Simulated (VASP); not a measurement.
A run of VASP 6.6.1:

INCAR

```
PREC = Accurate ; ENCUT = 520
EDIFF = 1E-7 ; ISMEAR = -1
SIGMA = 0.05 ; LREAL = F
LASPH = T ; NELM = 100
ALGO = Fast ; ISIF = 2
LWAVE = F ; LCHARG = F
GGA = PE ; NBANDS = 22
```

The input KPOINTS:

```
Automatic mesh
0
Gamma
  8 8 8
```

Contents of POSCAR:

```
LaPd2
1.0
   -2.0439514800      2.0439514800      4.4717310000
    2.0439514800     -2.0439514800      4.4717310000
    2.0439514800      2.0439514800     -4.4717310000
La Pd
1 2
Direct
    0.0000000000      0.0000000000      0.0000000000
    0.2500000000      0.7500000000      0.5000000000
    0.7500000000      0.2500000000      0.5000000000
```

Potentials or basis: VASP PAW PBE potentials, release 64 (La, Pd).

Command:

```bash
$ cat potpaw_PBE.64/La/POTCAR potpaw_PBE.64/Pd/POTCAR > POTCAR
$ mpirun -np 1 vasp_std > vasp.out
```

Hardware: 1 thread of Intel(R) Xeon(R) Platinum 8488C (Sapphire Rapids), with other jobs on the host.

Problem. How long does it take, and how much memory?

Solution. Run time: 8.3 min on 1 thread of Intel(R) Xeon(R) Platinum 8488C (Sapphire Rapids), on a shared host, peak memory 0.33 GiB. Counts: scf iterations 42, k points 59.
